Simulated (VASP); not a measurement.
# Al (Im-3m) in VASP: single point with PBEsol

Aim: the single point of Al with PBEsol.

Everything below comes from runs of VASP 6.6.1. Logs are shortened: lines on timing, memory, paths and dates and some standing lists are left out, and cuts for length are marked.

### 1 The cell of the first run

Symmetry: Im-3m, No. 229, cubic system. The conventional cell has a = 3.182 Å, b = 3.182 Å, c = 3.182 Å, α = 90.00°, β = 90.00°, γ = 90.00°. Al (site symmetry m-3m) has 14 Al at 2.76 to 3.18 Å within 3.6 Å.

This isn't the form of Al at room conditions, which is fcc.

### 2 Single point, PBEsol

Input file INCAR:

```
ALGO = Normal
EDIFF = 1E-6
ENCUT = 500
GGA = PS
GGA_COMPAT = F
ISIF = 2
ISMEAR = -1
LASPH = T
LCHARG = F
LREAL = F
LWAVE = F
NBANDS = 8
NELM = 120
PREC = Accurate
SIGMA = 0.1
```

Input file KPOINTS:

```
k-points
0
Gamma
  18 18 18
```

Input file POSCAR:

```
Al
1.0
   -1.5912190000      1.5912190000      1.5912190000
    1.5912190000     -1.5912190000      1.5912190000
    1.5912190000      1.5912190000     -1.5912190000
Al
1
Direct
    0.0000000000      0.0000000000      0.0000000000
```

Potentials or basis: VASP PAW PBE potentials, release 64 (Al).

Command:

```
cat potpaw_PBE.64/Al/POTCAR > POTCAR
mpirun -np 1 vasp_std > vasp.out
```

OUTCAR:

```text
EDIFF = 1E-6
   ENCUT = 500
   GGA = PS
   ISIF = 2
   ISMEAR = -1
   LASPH = T
   LREAL = F
   NELM = 120
   PREC = Accurate

 ion  position               nearest neighbor table
   1  0.000  0.000  0.000-

  LATTYP: Found a body centered cubic cell.
 ALAT       =     3.1824380000

  Lattice vectors:

 A1 = (  -1.5912190000,   1.5912190000,   1.5912190000)
 A2 = (   1.5912190000,  -1.5912190000,   1.5912190000)
 A3 = (   1.5912190000,   1.5912190000,  -1.5912190000)

Analysis of symmetry for initial positions (statically):
=====================================================================
 Subroutine PRICEL returns:
 Original cell was already a primitive cell.

 Routine SETGRP: Setting up the symmetry group for a
 body centered cubic supercell.

 Subroutine GETGRP returns: Found 48 space group operations
 (whereof 48 operations were pure point group operations)
 out of a pool of 48 trial point group operations.

The static configuration has the point symmetry O_h .

Analysis of symmetry for dynamics (positions and initial velocities):
=====================================================================
 Subroutine PRICEL returns:
 Original cell was already a primitive cell.

 Routine SETGRP: Setting up the symmetry group for a
 body centered cubic supercell.

 Subroutine GETGRP returns: Found 48 space group operations
 (whereof 48 operations were pure point group operations)
 out of a pool of 48 trial point group operations.

The dynamic configuration has the point symmetry O_h .

 Subroutine INISYM returns: Found 48 space group operations
 (whereof 48 operations are pure point group operations),
 and found     1 'primitive' translations

----------------------------------------------------------------------------------------

                                     Primitive cell

  volume of cell :      16.1157

  direct lattice vectors                    reciprocal lattice vectors
    -1.591219000  1.591219000  1.591219000     0.000000000  0.314224503  0.314224503
     1.591219000 -1.591219000  1.591219000     0.314224503  0.000000000  0.314224503
     1.591219000  1.591219000 -1.591219000     0.314224503  0.314224503  0.000000000

  length of vectors
     2.756072154  2.756072154  2.756072154     0.444380554  0.444380554  0.444380554

  position of ions in fractional coordinates (direct lattice)
     0.000000000  0.000000000  0.000000000

  ion indices of the primitive-cell ions
   primitive index   ion index
                 1           1

----------------------------------------------------------------------------------------

 KPOINTS: k-points

Automatic generation of k-mesh.
 Grid dimensions read from file:
 generate k-points for:   18   18   18

 Generating k-lattice:

  Cartesian coordinates                     Fractional coordinates (reciprocal lattice)
     0.000000000  0.017456917  0.017456917     0.055555556  0.000000000  0.000000000
     0.017456917  0.000000000  0.017456917     0.000000000  0.055555556  0.000000000
     0.017456917  0.017456917  0.000000000     0.000000000  0.000000000  0.055555556

  Length of vectors
     0.024687809  0.024687809  0.024687809

  Shift w.r.t. Gamma in fractional coordinates (k-lattice)
     0.000000000  0.000000000  0.000000000

 Subroutine IBZKPT returns following result:
 ===========================================

 Found    195 irreducible k-points:

 Following reciprocal coordinates:
            Coordinates               Weight
  0.000000  0.000000  0.000000      1.000000
  0.055556  0.000000  0.000000     12.000000
  0.111111  0.000000  0.000000     12.000000
  0.166667  0.000000  0.000000     12.000000
  0.222222  0.000000  0.000000     12.000000
  0.277778  0.000000  0.000000     12.000000
[... 16 lines left out ...]
  0.333333  0.111111  0.000000     48.000000
  0.388889  0.111111  0.000000     48.000000
 [... further k-points ...]
   k-points           NKPTS =    195   k-points in BZ     NKDIM =    195   number of bands    NBANDS=      8
   number of dos      NEDOS =    301   number of ions     NIONS =      1
   total plane-waves  NPLWV =   8000
   dimension x,y,z NGX =    20 NGY =   20 NGZ =   20
   dimension x,y,z NGXF=    40 NGYF=   40 NGZF=   40
   ions per type =               1
   NGX,Y,Z   is equivalent  to a cutoff of  12.06, 12.06, 12.06 a.u.
   NGXF,Y,Z  is equivalent  to a cutoff of  24.13, 24.13, 24.13 a.u.
 SYSTEM =  unknown system
   PREC   = accura    normal or accurate (medium, high low for compatibility)
   ISTART =      0    job   : 0-new  1-cont  2-samecut
   ICHARG =      2    charge: 1-file 2-atom 10-const
   ISPIN  =      1    spin polarized calculation?
   LNONCOLLINEAR =      F non collinear calculations
   LSORBIT =      F    spin-orbit coupling
   LASPH  =      T    aspherical Exc in radial PAW
   ENCUT  =  500.0 eV  36.75 Ry    6.06 a.u.   5.02  5.02  5.02*2*pi/ulx,y,z
   NELM   =    120;   NELMIN=  2; NELMDL= -5     # of ELM steps
   EDIFF  = 0.1E-05   stopping-criterion for ELM
   LREAL  =      F    real-space projection
   EDIFFG = 0.1E-04   stopping-criterion for IOM
   NSW    =      0    number of steps for IOM
   IBRION =     -1    ionic relax: 0-MD 1-quasi-New 2-CG
   NFREE  =      0    steps in history (QN), initial steepest desc. (CG)
   ISIF   =      2    stress and relaxation
   ISYM   =      2    0-nonsym 1-usesym 2-fastsym
   POTIM  = 0.5000    time-step for ionic-motion
   TEBEG  =    0.0;   TEEND  =   0.0 temperature during run
   PSTRESS=    0.0 pullay stress
   NELECT =       3.0000    total number of electrons
   NUPDOWN=      -1.0000    fix difference up-down
   EMIN   =  10.00;   EMAX   =-10.00  energy-range for DOS
   EFERMI =   0.00;   METHOD = LEGACY
   ISMEAR =    -1;   SIGMA  =   0.10  broadening in eV -4-tet -1-fermi 0-gaus
   EFERMI_NEDOS =   21; number of points for ismear=-14 and -15
   IALGO  =     38    algorithm
   IMIX   =      4    mixing-type and parameters
     AMIX     =   0.40;   BMIX     =  1.00
     AMIX_MAG =   1.60;   BMIX_MAG =  1.00
  volume/ion in A,a.u.               =      16.12       108.75
  Fermi-wavevector in a.u.,A,eV,Ry     =   0.934757  1.766434 11.888366  0.873770
  Thomas-Fermi vector in A             =   2.061594
   LORBIT       =      0    0 simple, 1 ext, 2 COOP (PROOUT), +10 PAW based schemes
   GGA     = PS    functional components
   LHFCALC =     F    Hartree Fock is set to
   AEXX    =    0.0000 exact exchange contribution
   IVDW    =     0    specifies the selected vdW correction
   LEPSILON=     F    determine dielectric tensor
   LRPA    =     F    only Hartree local field effects (RPA)
 non-spin polarized calculation
  energy-cutoff  :      500.00
  volume of cell :       16.12
 maximum number of plane-waves:       420
   NGX =  9   NGY =  9   NGZ =  9

 number of electron       3.0000000 magnetization

 Free energy of the ion-electron system (eV)
  ---------------------------------------------------
  ext. energy  EPLUGINS =         0.00000000
  ---------------------------------------------------
  free energy    TOTEN  =        -3.99831726 eV

  energy without entropy =       -3.98529653  energy(sigma->0) =       -3.99180690

 E-fermi :   8.2095     XC(G=0): -10.3470

 val. band max:        8.2086213802   @ k =   0.2778   0.1667   0.0556
 cond. band min:       8.2183489068   @ k =  -0.3889   0.3889   0.1667
 fundamental gap:      0.0097275266
 Fermi energy:         8.2095395578

 k-point     1 :       0.0000    0.0000    0.0000
  band No.  band energies     occupation
      1      -3.0914      2.00000
      2      21.5848      0.00000
      3      21.5848      0.00000
      4      21.5848      0.00000
      5      23.2266      0.00000
      6      23.2266      0.00000
      7      23.2266      0.00000
      8      24.6687      0.00000

 k-point     2 :       0.0556    0.0000    0.0000
  band No.  band energies     occupation
      1      -3.0012      2.00000
      2      20.4473      0.00000
      3      20.9322      0.00000
      4      21.2077      0.00000
      5      22.8039      0.00000
      6      23.6702      0.00000
      7      23.8732      0.00000
      8      24.0289      0.00000

 k-point     3 :       0.1111    0.0000    0.0000
  band No.  band energies     occupation
      1      -2.7309      2.00000
      2      18.2992      0.00000
      3      19.9546      0.00000
      4      20.3757      0.00000
      5      21.9451      0.00000
      6      22.9850      0.00000
      7      24.3044      0.00000
      8      24.9203      0.00000

 k-point     4 :       0.1667    0.0000    0.0000
  band No.  band energies     occupation
      1      -2.2816      2.00000
      2      15.9664      0.00000
      3      19.0570      0.00000
      4      19.4521      0.00000
      5      21.0479      0.00000
      6      22.2383      0.00000
      7      24.9707      0.00000
      8      25.2621      0.00000

 k-point     5 :       0.2222    0.0000    0.0000
  band No.  band energies     occupation
      1      -1.6550      2.00000
      2      13.6683      0.00000
      3      18.2874      0.00000
      4      18.5936      0.00000
      5      20.2397      0.00000
      6      21.5648      0.00000
      7      25.7298      0.00000
      8      25.7428      0.00000
[... 177 lines left out ...]
 k-point    22 :       0.2778    0.1111    0.0000
  band No.  band energies     occupation
      1       0.3840      2.00000
      2       9.6437      0.00000
      3      14.0579      0.00000
      4      16.9677      0.00000
      5      20.4506      0.00000
      6      22.8871      0.00000
      7      25.3396      0.00000
      8      29.2634      0.00000

 k-point    23 :       0.3333    0.1111    0.0000
  band No.  band energies     occupation
      1       1.5224      2.00000
      2       7.7251      1.98438
      3      13.6513      0.00000
      4      16.5885      0.00000
      5      20.0665      0.00000
      6      22.7157      0.00000
      7      26.1327      0.00000
      8      29.9139      0.00000

 k-point    24 :       0.3889    0.1111    0.0000
  band No.  band energies     occupation
      1       2.8185      2.00000
      2       5.9591      2.00000
      3      13.4068      0.00000
      4      16.3595      0.00000
      5      19.8328      0.00000
      6      22.5723      0.00000
      7      27.0991      0.00000
      8      29.5810      0.00000

 [... further k-points ...]

------------------------ aborting loop because EDIFF is reached ----------------------------------------

  FORCE on cell =-STRESS in cart. coord.  units (eV):
  Direction    XX          YY          ZZ          XY          YZ          ZX
  --------------------------------------------------------------------------------------
  -------------------------------------------------------------------------------------
  Total        0.2302433      0.2302433      0.2302433      0.0000000      0.0000000      0.0000000
  in kB       22.8901014     22.8901014     22.8901014      0.0000000      0.0000000      0.0000000
  external PRESSURE =      22.8901014 kB  Pullay stress =       0.0000000 kB

 VOLUME and BASIS-vectors are now :
 -----------------------------------------------------------------------------
  energy-cutoff  :      500.00
  volume of cell :       16.12
      direct lattice vectors                 reciprocal lattice vectors
    -1.591219000  1.591219000  1.591219000     0.000000000  0.314224503  0.314224503
     1.591219000 -1.591219000  1.591219000     0.314224503  0.000000000  0.314224503
     1.591219000  1.591219000 -1.591219000     0.314224503  0.314224503  0.000000000

 POSITION                                       TOTAL-FORCE (eV/Angst)
 -----------------------------------------------------------------------------------
      0.00000      0.00000      0.00000         0.000000      0.000000     -0.000000
 -----------------------------------------------------------------------------------
    total drift:                                0.000000      0.000000     -0.000000

  FREE ENERGIE OF THE ION-ELECTRON SYSTEM (eV)
  ---------------------------------------------------
  free  energy   TOTEN  =        -3.9983172648 eV

  energy  without entropy=       -3.9852965275  energy(sigma->0) =       -3.99180690
```

Wall time 16 s (1 thread of Intel Xeon (Emerald Rapids), shared host); peak memory 0.13 GiB.

Results:

```yaml
Free_energy: -3.9983 eV
Pressure: 2.3 GPa
Band_gap_on_the_k_mesh: zero (an odd number of electrons rules out a gap without spin polarisation)
```

Caveat: the PAW data sets were made with another functional, which shifts forces and pressure a little.
